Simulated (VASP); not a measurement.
Runs of VASP 6.6.1 on Si. The structure is that of space group I4/mmm (No. 139), or close to it. The cells are those of the table. 

```tsv
cell	gap on the mesh (eV)	pressure (GPa)	largest force (eV/Å)
a = 5.213 Å, angles 98.2, 98.2, 135.5°, 4 atoms	0.56	-7.1	0.12
a = 5.147 Å, angles 98.2, 98.2, 135.5°, 4 atoms	(b)	-4.7	0.07
a = 5.081 Å, angles 98.2, 98.2, 135.5°, 4 atoms	0.34	-1.8	0.02
a = 5.276 Å, angles 98.2, 98.2, 135.5°, 4 atoms	0.56	(a)	0.16
```

Alike in all rows: task single point; level LDA; potentials or basis VASP PAW LDA potentials, release 64 (Si); no spin polarisation; k mesh 7 × 7 × 7; cutoff (eV) 500; smearing methfessel-paxton 0.1 eV.

Fill in the values left out.

(a) -9.0; (b) 0.46.

Caveats: the cell stands under tension (at least some runs).

A k mesh can miss the band edges.

Run times: 4 timed runs behind this (LDA single point; inputs of 4 atoms) took 51 to 69 s of wall time each, on one MPI rank of Intel Xeon Platinum 8375C (Ice Lake). Launch command: `mpirun -np 1 vasp_std > vasp.out`. The hosts were shared with other jobs.
